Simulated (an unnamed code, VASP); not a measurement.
One calculation of Zn3Se4, two programs

```
CELL_PARAMETERS angstrom
0.00000 5.73286 5.73286
5.73286 0.00000 5.73286
2.86643 2.86643 0.00000
ATOMIC_POSITIONS crystal
Se 0.37498 0.37498 0.75004
Se 0.37225 0.87765 0.75010
Se 0.87765 0.37225 0.75010
Se 0.87299 0.87299 0.75402
Zn 0.99273 0.50526 0.00202
Zn 0.50526 0.99273 0.00202
Zn 0.50414 0.50414 0.99171
```

Alike in both runs: functional PBE; k mesh 4 × 4 × 4; occupations gaussian, width 0.05 eV; no spin polarisation.

The unnamed code relaxed the structure, and its values are those at the end. VASP's run is a single point on that final structure, the one shown.

|  | VASP | unnamed code |
| --- | --- | --- |
| version | VASP 6.6.1 | unnamed code |
| potentials or method | VASP PAW PBE potentials, release 64 (Se, Zn) | scalar-relativistic, plane waves, PAW |
| plane-wave cutoff (eV) | 400 | 420 |
| valence electrons in the cell | 60 | 100 |

The unnamed code gave:

* gap on the k mesh at the Fermi level (eV): none
* pressure (GPa): -2.0
* rms of the force components (eV/Å): 0.008

Question: Which values does VASP return?

Answer: gap on the k mesh at the Fermi level (eV): none; pressure (GPa): -2.0; rms of the force components (eV/Å): 0.014.

A gap of «none» marks a metal or a gap that the smearing closes. VASP's potentials hold 60 valence electrons a cell and the unnamed code's 100, so a difference there can come from the potentials and not from the codes. The unnamed code's warnings: stress scf threshold loose.

The k mesh is coarse, so the values compare programs but aren't converged.

Run times:

- unnamed code: 22 s of wall time on 8 threads (processor not recorded), started by `dft run input.yaml --threads 8 --pin off --max-ram 12288MiB --backend cpu --events-out ev --progress --plain --runs-dir out`.

Each time is that of a single run on a host shared with other jobs, which can slow it. The unnamed code's time covers its whole relaxation, of 3 steps. The unnamed code was a development build. These times show the scale of the cost.
